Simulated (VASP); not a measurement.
The system is LaN.

```xyz
2
Lattice="0.0000 2.8065 2.8065 2.8065 0.0000 2.8065 2.8065 2.8065 0.0000" Properties=species:S:1:pos:R:3 pbc="T T T"
La    0.0000    0.0000    0.0000
N     1.4032    1.4032    1.4032
```

| Quantity | Value |
| --- | --- |
| Program | VASP 6.6.1 |
| Task | relaxation of cell and atoms |
| Functional | LDA |
| Potentials or basis | VASP PAW LDA potentials, release 64 (La, N) |
| Cutoff | 600 eV |
| k mesh | 8 × 8 × 8 |
| Occupations | fermi-dirac, width 0.02 eV |
| Spin | no spin polarisation |

At the start: pressure -5.1 GPa; volume 22.10 Å³/atom.

Question: How do energy, volume and symmetry change on relaxing?

Answer: Over 3 steps the energy falls by 21.1 meV/atom and the volume is 20.85 Å³/atom (-5.7 %); space group F-43m (No. 216, to 0.1 Å) before and after.

Step by step:
```csv
step,energy change (eV),largest force (eV/Å),pressure (GPa),volume (Å³)
1,0.0000,0.0000,-5.11,44.21
2,-0.0162,0.0000,4.69,39.85
3,-0.0422,0.0000,-0.03,41.69
```

Final structure:
```xyz
2
Lattice="0.0000 2.7522 2.7522 2.7522 0.0000 2.7522 2.7522 2.7522 0.0000" Properties=species:S:1:pos:R:3 pbc="T T T"
La    0.0000    0.0000    0.0000
N     1.3761    1.3761    1.3761
```

Caveat: the structure was generated, so it needn't be the stable form of LaN.

Time and hardware: the LDA cell relaxation behind this (2 atoms in its input) took 40 s of wall time on one MPI rank of Intel Xeon (Emerald Rapids). The command was `mpirun -np 1 vasp_std > vasp.out`. The host was shared with other jobs, which can slow a run.
